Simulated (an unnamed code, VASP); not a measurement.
**AlSi2N in VASP and in the unnamed code**

```
Al Si N
1.0
     3.49371    0.00000    0.00000
    -1.74686    3.02564    0.00000
     0.00000    0.00000    5.84071
Al Si N
1 2 1
Direct
  0.33333 0.66667 0.95089
  0.66667 0.33333 0.55361
  0.33333 0.66667 0.37903
  0.66667 0.33333 0.86648
```

Alike in both runs: functional PBE; k mesh 7 × 7 × 4; occupations gaussian, width 0.2 eV; no spin polarisation.

The unnamed code relaxed the structure, and its values are those at the end. VASP's run is a single point on that final structure, the one shown.

|  | VASP | unnamed code |
| --- | --- | --- |
| version | VASP 6.6.1 | unnamed code |
| potentials or method | VASP PAW PBE potentials, release 64 (Al, Si, N) | scalar-relativistic, plane waves, PAW |
| plane-wave cutoff (eV) | 600 | 420 |
| valence electrons in the cell | 16 | 16 |

The unnamed code gave:

```
gap on the k mesh at the Fermi level (eV) : none
pressure (GPa)                            : -0.1
rms of the force components (eV/Å)        : 0.016
```

**Question.** Estimate VASP's values.

**Answer.** gap on the k mesh at the Fermi level (eV): none; pressure (GPa): -0.2; rms of the force components (eV/Å): 0.012.

A gap of «none» marks a metal or a gap that the smearing closes.

Run times:

|  | VASP | unnamed code |
| --- | --- | --- |
| wall time | not given | 45 s |
| run on | 1 core | 1 thread |
| processor | Intel Xeon 8259CL | Intel Xeon at 2.5 GHz (Skylake/Cascade Lake) |
| launch command | `mpirun -np 1 vasp_std > vasp.out` | `dft run input.yaml --threads 1 --pin off --max-ram 2560MiB --backend cpu --events-out ev --progress --plain --runs-dir out` |

Each time is that of a single run on a shared host, so it is rough. The unnamed code's time covers its whole relaxation, of 6 steps. The unnamed code was a development build. These times show the scale of the cost.
